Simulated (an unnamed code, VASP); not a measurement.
**One calculation of Co2Ru, two programs**

```
Co Ru
1.0
     0.00000    2.52853    2.52853
     2.52853    0.00000    2.52853
     2.52853    2.52853    0.00000
Co Ru
2 1
Direct
  0.25000 0.25000 0.25000
  0.75000 0.75000 0.75000
  0.00000 0.00000 0.00000
```

Alike in both runs: task relaxation of cell and atoms; functional PBE; k mesh 6 × 6 × 6; occupations gaussian, width 0.1 eV; collinear spin.

|  | VASP | unnamed code |
| --- | --- | --- |
| version | VASP 6.6.1 | unnamed code |
| potentials or method | VASP PAW PBE potentials, release 64 (Co, Ru_pv), cutoff 600 eV | scalar-relativistic, plane waves, PAW |
| valence electrons in the cell | 32 | 50 |

VASP gave:

- gap on the k mesh at the Fermi level, each at its own relaxed structure (eV): none
- net moment per atom (μB): 0.79
- size of the moment on the site where the two differ most (μB): 0.97
- relaxed volume (Å³/atom): 14.15
- relaxed cell length with the largest relative difference (Å): 3.916

Task: What did the unnamed code give for the same quantities?

Result: gap on the k mesh at the Fermi level, each at its own relaxed structure (eV): none; net moment per atom (μB): 0.79; size of the moment on the site where the two differ most (μB): 1.00; relaxed volume (Å³/atom): 14.20; relaxed cell length with the largest relative difference (Å): 3.920.

Site moments also hang on the region over which each program counts them. A gap of «none» marks a metal or a gap that the smearing closes. VASP's potentials hold 32 valence electrons a cell and the unnamed code's 50, so a difference there can come from the potentials and not from the codes.

Noted on VASP's run: the volume moved by over 15 %.

Run times:

- unnamed code: 93 s of wall time on 1 thread of an Intel Xeon at 2.5 GHz (Skylake/Cascade Lake), started by `dft run input.yaml --threads 1 --pin off --max-ram 2560MiB --backend cpu --events-out ev --progress --plain --runs-dir out`.

Each run was timed once on a shared host, so it is rough. The unnamed code's time covers its whole relaxation, of 9 steps. The unnamed code was a development build.
